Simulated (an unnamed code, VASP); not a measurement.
CuO2: VASP beside the unnamed code

POSCAR

```
CuO2
1.0
    0.0000000000      2.5643886991      2.5643886991
    2.5643886991      0.0000000000      2.5643886991
    2.5643886991      2.5643886991      0.0000000000
Cu O
1 2
Direct
    0.0000000000      0.0000000000      0.0000000000
    0.2500000000      0.2500000000      0.2500000000
    0.7500000000      0.7500000000      0.7500000000
```

File INCAR.step1:

```
PREC = Accurate ; ENCUT = 660
ISMEAR = 0 ; SIGMA = 0.1
LREAL = F ; LASPH = T
NELM = 200 ; LMAXMIX = 4
LDAU = T ; LDAUTYPE = 2
LDAUL = 2 -1 ; LDAUU = 4 0
LDAUJ = 0 0 ; NBANDS = 18
GGA = PE ; ALGO = Normal
EDIFF = 1E-5 ; LWAVE = T
LCHARG = F ; GGA_COMPAT = F
```

Contents of INCAR.step2:

```
PREC = Accurate ; ENCUT = 660
EDIFF = 1E-6 ; ISMEAR = 0
SIGMA = 0.1 ; LREAL = F
LASPH = T ; NELM = 200
ALGO = Normal ; ISIF = 2
LWAVE = F ; LCHARG = F
LMAXMIX = 4 ; LDAU = T
LDAUTYPE = 2 ; LDAUL = 2 -1
LDAUU = 4 0 ; LDAUJ = 0 0
LDAUPRINT = 1 ; METAGGA = R2SCAN
LMIXTAU = T ; NBANDS = 18
ISTART = 1 ; GGA_COMPAT = F
```

KPOINTS

```
regular mesh
0
Gamma
  14 14 14
```

Input for the unnamed code:

```yaml
crystal:
  lattice:
    - [0.0, 2.5643886991, 2.5643886991]
    - [2.5643886991, 0.0, 2.5643886991]
    - [2.5643886991, 2.5643886991, 0.0]
  atoms:
    - { symbol: Cu, position: [0.0, 0.0, 0.0] }
    - { symbol: O, position: [0.25, 0.25, 0.25] }
    - { symbol: O, position: [0.75, 0.75, 0.75] }
basis:
  ecutwfc: 500
kpoints:
  mp_grid: { grid: [14, 14, 14] }
hamiltonian:
  xc: r2scan
  hubbard: { sites: [{ species: Cu, l: d, u_eff: 4.0 }] }
scf:
  occupations: { method: gaussian, width: 0.1 }
output:
  forces: true
  stress: true
  eigenvalues: true
```

Alike in both runs: task single point; functional r2SCAN; k mesh 14 × 14 × 14; occupations gaussian, width 0.1 eV; no spin polarisation; Hubbard terms Cu d U = 4.0 eV.

|  | VASP | unnamed code |
| --- | --- | --- |
| version | VASP 6.6.1 | unnamed code |
| potentials or method | VASP PAW PBE potentials, release 64 (Cu, O) | scalar-relativistic, plane waves, PAW |
| plane-wave cutoff (eV) | 660 | 500 |
| valence electrons in the cell | 23 | 31 |

The unnamed code gave:

* gap on the k mesh at the Fermi level (eV): none
* pressure (GPa): -22.8

Question: Estimate VASP's values.

Answer: gap on the k mesh at the Fermi level (eV): none; pressure (GPa): -25.1.

VASP's potentials were made for PBE, not for r2SCAN. The programs project onto different local orbitals, so the same U acts differently, and such runs can settle in different states. A gap of «none» marks a metal or a gap that the smearing closes. VASP's potentials hold 23 valence electrons a cell and the unnamed code's 31, so a difference there can come from the potentials and not from the codes. The unnamed code's warnings: filled band counts differ across k points.

Run times:

- unnamed code: 9.6 s of wall time on 1 thread of an Intel Xeon Platinum 8559C (Emerald Rapids), started by `dft run input.yaml --threads 1 --pin off --max-ram 2560MiB --backend cpu --events-out ev --progress --plain --runs-dir out`.

Each run was timed once on a shared host, so it is rough. A time includes anything else that the run computed. The unnamed code was a development build. These times show the scale of the cost.
